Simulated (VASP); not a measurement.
# InSb (zincblende type) (F-43m) in VASP: further runs

Runs on InSb (zincblende type). Level: PBEsol. Tasks: single point, relaxation of cell and atoms.

Program: VASP 6.6.1. These are calculated values, not measurements. Logs are shortened: lines on timing, memory, paths and dates and some standing lists are left out, and cuts for length are marked.

## 1. The cell of the first run

It takes space group F-43m (No. 216, cubic). Conventional cell: a = 5.340 Å, b = 5.340 Å, c = 5.340 Å, α = 90.00°, β = 90.00°, γ = 90.00°. In (site symmetry -43m) has 4 Sb at 2.31 Å within 3.1 Å. Within 3.1 Å of Sb (site symmetry -43m) lie 4 In at 2.31 Å.

## 2. Single point, PBEsol (19.03 Å³/atom)

Contents of INCAR:

```
SYSTEM = InSb
PREC     = Accurate       ! precision mode
ENCUT    = 500            ! plane-wave cutoff, eV
EDIFF    = 1E-6           ! SCF threshold, eV
ISMEAR   = -1             ! smearing method
SIGMA    = 0.05           ! smearing width, eV
LREAL    = .False.        ! projectors in reciprocal space
LASPH    = .True.         ! aspherical terms in the spheres
NELM     = 120            ! most SCF steps
ALGO     = Normal         ! electronic algorithm
ISIF     = 2              ! what is computed and relaxed
LWAVE    = .False.        ! write WAVECAR
LCHARG   = .False.        ! write CHGCAR
GGA      = PS             ! functional
NBANDS   = 16             ! bands
GGA_COMPAT= .False.
```

Contents of KPOINTS:

```
Automatic mesh
0
Gamma
  11 11 11
  0 0 0
```

Contents of POSCAR:

```
InSb
1.0
    0.0000000000      2.6699304920      2.6699304920
    2.6699304920      0.0000000000      2.6699304920
    2.6699304920      2.6699304920      0.0000000000
In Sb
1 1
Direct
    0.0000000000      0.0000000000      0.0000000000
    0.2500000000      0.2500000000      0.2500000000
```

Potentials or basis: VASP PAW PBE potentials, release 64 (In_d, Sb).

Started as:

```bash
> cat potpaw_PBE.64/In_d/POTCAR potpaw_PBE.64/Sb/POTCAR > POTCAR
> mpirun -np 1 vasp_std > vasp.out
```

OUTCAR:

```text
SYSTEM = InSb
   PREC = Accurate
   ENCUT = 500
   EDIFF = 1E-6
   ISMEAR = -1
   LREAL = .False.
   LASPH = .True.
   NELM = 120
   ISIF = 2
   GGA = PS

 ion  position               nearest neighbor table
   1  0.000  0.000  0.000-   2 2.31   2 2.31   2 2.31   2 2.31
   2  0.250  0.250  0.250-   1 2.31   1 2.31   1 2.31   1 2.31

  LATTYP: Found a face centered cubic cell.
 ALAT       =     5.3398609840

  Lattice vectors:

 A1 = (   0.0000000000,   2.6699304920,   2.6699304920)
 A2 = (   2.6699304920,   0.0000000000,   2.6699304920)
 A3 = (   2.6699304920,   2.6699304920,   0.0000000000)

Analysis of symmetry for initial positions (statically):
=====================================================================
 Subroutine PRICEL returns:
 Original cell was already a primitive cell.

 Routine SETGRP: Setting up the symmetry group for a
 face centered cubic supercell.

 Subroutine GETGRP returns: Found 24 space group operations
 (whereof 24 operations were pure point group operations)
 out of a pool of 48 trial point group operations.

The static configuration has the point symmetry T_d .

Analysis of symmetry for dynamics (positions and initial velocities):
=====================================================================
 Subroutine PRICEL returns:
 Original cell was already a primitive cell.

 Routine SETGRP: Setting up the symmetry group for a
 face centered cubic supercell.

 Subroutine GETGRP returns: Found 24 space group operations
 (whereof 24 operations were pure point group operations)
 out of a pool of 48 trial point group operations.

The dynamic configuration has the point symmetry T_d .

 Subroutine INISYM returns: Found 24 space group operations
 (whereof 24 operations are pure point group operations),
 and found     1 'primitive' translations

----------------------------------------------------------------------------------------

                                     Primitive cell

  volume of cell :      38.0654

  direct lattice vectors                    reciprocal lattice vectors
     0.000000000  2.669930492  2.669930492    -0.187270793  0.187270793  0.187270793
     2.669930492  0.000000000  2.669930492     0.187270793 -0.187270793  0.187270793
     2.669930492  2.669930492  0.000000000     0.187270793  0.187270793 -0.187270793

  length of vectors
     3.775851912  3.775851912  3.775851912     0.324362528  0.324362528  0.324362528

  position of ions in fractional coordinates (direct lattice)
     0.000000000  0.000000000  0.000000000
     0.250000000  0.250000000  0.250000000

  ion indices of the primitive-cell ions
   primitive index   ion index
                 1           1
                 2           2

----------------------------------------------------------------------------------------

 KPOINTS: Automatic mesh

Automatic generation of k-mesh.
 Grid dimensions read from file:
 generate k-points for:   11   11   11

 Generating k-lattice:

  Cartesian coordinates                     Fractional coordinates (reciprocal lattice)
    -0.017024618  0.017024618  0.017024618     0.090909091  0.000000000  0.000000000
     0.017024618 -0.017024618  0.017024618     0.000000000  0.090909091  0.000000000
     0.017024618  0.017024618 -0.017024618     0.000000000  0.000000000  0.090909091

  Length of vectors
     0.029487503  0.029487503  0.029487503

  Shift w.r.t. Gamma in fractional coordinates (k-lattice)
     0.000000000  0.000000000  0.000000000

 Subroutine IBZKPT returns following result:
 ===========================================

 Found     56 irreducible k-points:

 Following reciprocal coordinates:
            Coordinates               Weight
  0.000000  0.000000  0.000000      1.000000
  0.090909  0.000000  0.000000      8.000000
  0.181818  0.000000  0.000000      8.000000
  0.272727  0.000000  0.000000      8.000000
  0.363636  0.000000  0.000000      8.000000
  0.454545  0.000000  0.000000      8.000000
[... 16 lines left out ...]
 -0.272727  0.181818  0.000000     24.000000
 -0.181818  0.181818  0.000000     12.000000
 [... further k-points ...]
   k-points           NKPTS =     56   k-points in BZ     NKDIM =     56   number of bands    NBANDS=     16
   number of dos      NEDOS =    301   number of ions     NIONS =      2
   total plane-waves  NPLWV =  21952
   dimension x,y,z NGX =    28 NGY =   28 NGZ =   28
   dimension x,y,z NGXF=    56 NGYF=   56 NGZF=   56
   ions per type =               1   1
   NGX,Y,Z   is equivalent  to a cutoff of  12.33, 12.33, 12.33 a.u.
   NGXF,Y,Z  is equivalent  to a cutoff of  24.66, 24.66, 24.66 a.u.
 SYSTEM =  InSb
   PREC   = accura    normal or accurate (medium, high low for compatibility)
   ISTART =      0    job   : 0-new  1-cont  2-samecut
   ICHARG =      2    charge: 1-file 2-atom 10-const
   ISPIN  =      1    spin polarized calculation?
   LNONCOLLINEAR =      F non collinear calculations
   LSORBIT =      F    spin-orbit coupling
   LASPH  =      T    aspherical Exc in radial PAW
   ENCUT  =  500.0 eV  36.75 Ry    6.06 a.u.   6.88  6.88  6.88*2*pi/ulx,y,z
   NELM   =    120;   NELMIN=  2; NELMDL= -5     # of ELM steps
   EDIFF  = 0.1E-05   stopping-criterion for ELM
   LREAL  =      F    real-space projection
   EDIFFG = 0.1E-04   stopping-criterion for IOM
   NSW    =      0    number of steps for IOM
   IBRION =     -1    ionic relax: 0-MD 1-quasi-New 2-CG
   NFREE  =      0    steps in history (QN), initial steepest desc. (CG)
   ISIF   =      2    stress and relaxation
   ISYM   =      2    0-nonsym 1-usesym 2-fastsym
   POTIM  = 0.5000    time-step for ionic-motion
   TEBEG  =    0.0;   TEEND  =   0.0 temperature during run
   PSTRESS=    0.0 pullay stress
   NELECT =      18.0000    total number of electrons
   NUPDOWN=      -1.0000    fix difference up-down
   EMIN   =  10.00;   EMAX   =-10.00  energy-range for DOS
   EFERMI =   0.00;   METHOD = LEGACY
   ISMEAR =    -1;   SIGMA  =   0.05  broadening in eV -4-tet -1-fermi 0-gaus
   EFERMI_NEDOS =   21; number of points for ismear=-14 and -15
   IALGO  =     38    algorithm
   IMIX   =      4    mixing-type and parameters
     AMIX     =   0.40;   BMIX     =  1.00
     AMIX_MAG =   1.60;   BMIX_MAG =  1.00
  volume/ion in A,a.u.               =      19.03       128.44
  Fermi-wavevector in a.u.,A,eV,Ry     =   1.275427  2.410208 22.132799  1.626715
  Thomas-Fermi vector in A             =   2.408140
   LORBIT       =      0    0 simple, 1 ext, 2 COOP (PROOUT), +10 PAW based schemes
   GGA     = PS    functional components
   LHFCALC =     F    Hartree Fock is set to
   AEXX    =    0.0000 exact exchange contribution
   IVDW    =     0    specifies the selected vdW correction
   LEPSILON=     F    determine dielectric tensor
   LRPA    =     F    only Hartree local field effects (RPA)
 non-spin polarized calculation
  energy-cutoff  :      500.00
  volume of cell :       38.07
 maximum number of plane-waves:       977
   NGX = 13   NGY = 13   NGZ = 13

 number of electron      17.9999995 magnetization

 Free energy of the ion-electron system (eV)
  ---------------------------------------------------
  ext. energy  EPLUGINS =         0.00000000
  ---------------------------------------------------
  free energy    TOTEN  =        -1.87193557 eV

  energy without entropy =       -1.86980658  energy(sigma->0) =       -1.87087107

 E-fermi :  13.5502     XC(G=0): -11.6015

 val. band max:       13.5468909924   @ k =  -0.0909   0.0909   0.0000
 cond. band min:      13.6470795078   @ k =  -0.4545   0.4545   0.0000
 fundamental gap:      0.1001885154
 Fermi energy:        13.5502337195

 k-point     1 :       0.0000    0.0000    0.0000
  band No.  band energies     occupation
      1      -3.8657      2.00000
      2      -3.8657      2.00000
      3      -3.8657      2.00000
      4      -3.4401      2.00000
      5      -3.4401      2.00000
      6      -2.6087      2.00000
[... 8 lines left out ...]
     15      21.7256      0.00000
     16      21.7256      0.00000

 k-point     2 :       0.0909    0.0000    0.0000
  band No.  band energies     occupation
      1      -3.9118      2.00000
      2      -3.8545      2.00000
      3      -3.8545      2.00000
      4      -3.4429      2.00000
      5      -3.4429      2.00000
      6      -2.4309      2.00000
[... 8 lines left out ...]
     15      21.1350      0.00000
     16      21.1350      0.00000

 k-point     3 :       0.1818    0.0000    0.0000
  band No.  band energies     occupation
      1      -4.0103      2.00000
      2      -3.8260      2.00000
      3      -3.8260      2.00000
      4      -3.4483      2.00000
      5      -3.4483      2.00000
      6      -1.9348      2.00000
[... 8 lines left out ...]
     15      20.6813      0.00000
     16      20.6813      0.00000

 k-point     4 :       0.2727    0.0000    0.0000
  band No.  band energies     occupation
      1      -4.1113      2.00000
      2      -3.7931      2.00000
      3      -3.7931      2.00000
      4      -3.4503      2.00000
      5      -3.4503      2.00000
      6      -1.1689      2.00000
[... 8 lines left out ...]
     15      21.1129      0.00000
     16      21.2941      0.00000

 k-point     5 :       0.3636    0.0000    0.0000
  band No.  band energies     occupation
      1      -4.1901      2.00000
      2      -3.7690      2.00000
      3      -3.7690      2.00000
      4      -3.4453      2.00000
      5      -3.4453      2.00000
      6      -0.1847      2.00000
[... 8 lines left out ...]
     15      22.2616      0.00000
     16      23.0112      0.00000

 k-point     6 :       0.4545    0.0000    0.0000
  band No.  band energies     occupation
      1      -4.2330      2.00000
      2      -3.7581      2.00000
      3      -3.7581      2.00000
      4      -3.4387      2.00000
      5      -3.4387      2.00000
      6       0.8020      2.00000
[... 8 lines left out ...]
     15      23.5230      0.00000
     16      24.6849      0.00000
[... 267 lines left out ...]
 k-point    21 :      -0.4545    0.1818    0.0000
  band No.  band energies     occupation
      1      -4.2449      2.00000
      2      -3.7361      2.00000
      3      -3.7018      2.00000
      4      -3.4812      2.00000
      5      -3.4433      2.00000
      6       1.4118      2.00000
[... 8 lines left out ...]
     15      23.4157      0.00000
     16      24.0688      0.00000

 k-point    22 :      -0.3636    0.1818    0.0000
  band No.  band energies     occupation
      1      -4.2297      2.00000
      2      -3.7389      2.00000
      3      -3.7158      2.00000
      4      -3.4658      2.00000
      5      -3.4594      2.00000
      6       0.9549      2.00000
[... 8 lines left out ...]
     15      22.4046      0.00000
     16      23.2692      0.00000

 k-point    23 :      -0.2727    0.1818    0.0000
  band No.  band energies     occupation
      1      -4.1885      2.00000
      2      -3.7466      2.00000
      3      -3.7436      2.00000
      4      -3.4713      2.00000
      5      -3.4587      2.00000
      6      -0.0434      2.00000
[... 8 lines left out ...]
     15      22.6323      0.00000
     16      24.7829      0.00000

 k-point    24 :      -0.1818    0.1818    0.0000
  band No.  band energies     occupation
      1      -4.1296      2.00000
      2      -3.7802      2.00000
      3      -3.7651      2.00000
      4      -3.4709      2.00000
      5      -3.4539      2.00000
      6      -0.9269      2.00000
[... 8 lines left out ...]
     15      22.6090      0.00000
     16      24.3085      0.00000

 [... further k-points ...]

------------------------ aborting loop because EDIFF is reached ----------------------------------------

  FORCE on cell =-STRESS in cart. coord.  units (eV):
  Direction    XX          YY          ZZ          XY          YZ          ZX
  --------------------------------------------------------------------------------------
  -------------------------------------------------------------------------------------
  Total       24.7696954     24.7696954     24.7696954     -0.0000000      0.0000000     -0.0000000
  in kB     1042.5607889   1042.5607889   1042.5607889     -0.0000000      0.0000000     -0.0000000
  external PRESSURE =    1042.5607889 kB  Pullay stress =       0.0000000 kB

 VOLUME and BASIS-vectors are now :
 -----------------------------------------------------------------------------
  energy-cutoff  :      500.00
  volume of cell :       38.07
      direct lattice vectors                 reciprocal lattice vectors
     0.000000000  2.669930492  2.669930492    -0.187270793  0.187270793  0.187270793
     2.669930492  0.000000000  2.669930492     0.187270793 -0.187270793  0.187270793
     2.669930492  2.669930492  0.000000000     0.187270793  0.187270793 -0.187270793

 POSITION                                       TOTAL-FORCE (eV/Angst)
 -----------------------------------------------------------------------------------
      0.00000      0.00000      0.00000        -0.000000     -0.000000     -0.000000
      1.33497      1.33497      1.33497         0.000000      0.000000      0.000000
 -----------------------------------------------------------------------------------
    total drift:                               -0.000001     -0.000001     -0.000001

  FREE ENERGIE OF THE ION-ELECTRON SYSTEM (eV)
  ---------------------------------------------------
  free  energy   TOTEN  =        -1.8719355676 eV

  energy  without entropy=       -1.8698065782  energy(sigma->0) =       -1.87087107
```

It took 40 s on 1 thread of Intel Xeon 8481C, shared host; peak memory 0.18 GiB.

What came out:

```yaml
Free_energy: -1.8719 eV
Pressure: 104.3 GPa
Band_gap_on_the_k_mesh: zero (bands 9 and 10 overlap by 0.42 eV)
```

Levels at points of the mesh, in eV from the Fermi level:
```csv
k point,band 7,band 8,band 9,band 10,band 11,band 12
"(0.00, 0.00, 0.00)",0.31,0.31,0.31,2.56,2.56,2.56
```

Caveat: the cell stands under pressure; semilocal functionals underestimate gaps, and a narrow one can read as zero; the PAW data sets were made with another functional, which shifts forces and pressure a little; spin-orbit coupling is left out, which moves the levels of the heavy elements.

## 3. Relaxation of cell and atoms, PBEsol

This run uses another cell than the first one, of 30.00 Å³/atom.

Contents of INCAR:

```
  ALGO = Normal
  EDIFF = 1E-7
  EDIFFG = -0.005
  ENCUT = 500
  GGA = PS
  GGA_COMPAT = F
  IBRION = 2
  ISIF = 3
  ISMEAR = -1
  LASPH = T
  LCHARG = F
  LREAL = F
  LWAVE = F
  NELM = 120
  NELMIN = 4
  NSW = 60
  PREC = Accurate
  SIGMA = 0.05
```

Contents of KPOINTS:

```
k-points
0
Gamma
  11 11 11
```

Contents of POSCAR:

```
InSb
1.0
    0.0000000000      3.1072325060      3.1072325060
    3.1072325060      0.0000000000      3.1072325060
    3.1072325060      3.1072325060      0.0000000000
In Sb
1 1
Direct
    0.0000000000      0.0000000000      0.0000000000
    0.2500000000      0.2500000000      0.2500000000
```

Potentials or basis: VASP PAW PBE potentials, release 64 (In_d, Sb).

Started as:

```bash
> cat potpaw_PBE.64/In_d/POTCAR potpaw_PBE.64/Sb/POTCAR > POTCAR
> mpirun -np 1 vasp_std > vasp.out
```

It took 85 s on 1 thread of Intel Xeon 8481C, shared host; peak memory 0.21 GiB.

Results (log left out):

| Item | Value |
| --- | --- |
| Free energy | -7.6994 eV |
| Relaxed volume | 34.65 Å³/atom |
| Relaxed cell | a = 4.610 Å, b = 4.610 Å, c = 4.610 Å, α = 60.00°, β = 60.00°, γ = 60.00° |
| Space group after relaxing (to 0.1 Å) | F-43m (No. 216) |
| Energy gained by relaxing | 110.2 meV/atom |
| Ionic steps | 3 |
| Pressure after relaxing | 0.0 GPa |
| Band gap on the k mesh | zero (filled and empty bands touch) |

Step by step:
```tsv
step	energy change (eV)	largest force (eV/Å)	pressure (GPa)	volume (Å³)
1	0.0000	0.0000	8.71	60.00
2	-0.1619	0.0000	-2.89	75.30
3	-0.2203	0.0000	0.02	69.29
```

Final structure:
```
CELL_PARAMETERS angstrom
0.00000 3.26004 3.26004
3.26004 0.00000 3.26004
3.26004 3.26004 0.00000
ATOMIC_POSITIONS crystal
In 0.00000 0.00000 0.00000
Sb 0.25000 0.25000 0.25000
```

Levels at points of the mesh, in eV from the Fermi level:
```tsv
k point	band 6	band 7	band 8	band 9	band 10	band 11	band 12	band 13
(0.00, 0.00, 0.00)	-10.71	-0.45	-0.08	-0.08	-0.08	2.85	2.85	2.85
```

Caveat: the volume moved by over 15 % at a fixed basis, so the end points are rough; semilocal functionals underestimate gaps, and a narrow one can read as zero; the PAW data sets were made with another functional, which shifts forces and pressure a little; spin-orbit coupling is left out, which moves the levels of the heavy elements.

## 4. Single point, PBEsol (19.03 Å³/atom)

Contents of INCAR:

```
PREC = Accurate
ENCUT = 500
EDIFF = 1E-6
ISMEAR = -1
SIGMA = 0.05
LREAL = F
LASPH = T
NELM = 120
ALGO = Normal
ISIF = 2
LWAVE = F
LCHARG = F
GGA = PS
NBANDS = 16
GGA_COMPAT = F
```

Contents of KPOINTS:

```
Automatic mesh
0
Gamma
  11 11 11
```

Contents of POSCAR:

```
InSb
1.0
    0.0000000000      2.6699304920      2.6699304920
    2.6699304920      0.0000000000      2.6699304920
    2.6699304920      2.6699304920      0.0000000000
In Sb
1 1
Direct
    0.0000000000      0.0000000000      0.0000000000
    0.2500000000      0.2500000000      0.2500000000
```

Started as:

```bash
> cat potpaw_PBE.64/In_d/POTCAR potpaw_PBE.64/Sb/POTCAR > POTCAR
> mpirun -np 1 vasp_std > vasp.out
```

Wall time 26 s (1 thread of Intel Xeon 8481C, shared host); peak memory 0.18 GiB.

Results (log left out):

```
Free energy            : -1.8719 eV
Pressure               : 104.3 GPa
Band gap on the k mesh : zero (bands 9 and 10 overlap by 0.42 eV)
```

Levels at points of the mesh, in eV from the Fermi level:
```
           k point  band 6  band 7  band 8  band 9  band 10  band 11  band 12  band 13
(0.00, 0.00, 0.00)  -16.16    0.31    0.31    0.31     2.56     2.56     2.56     3.09
```

Caveat: the cell stands under pressure; semilocal functionals underestimate gaps, and a narrow one can read as zero; the PAW data sets were made with another functional, which shifts forces and pressure a little; spin-orbit coupling is left out, which moves the levels of the heavy elements.

The gap in the log of VASP goes by the Fermi energy; the results here count the filled bands.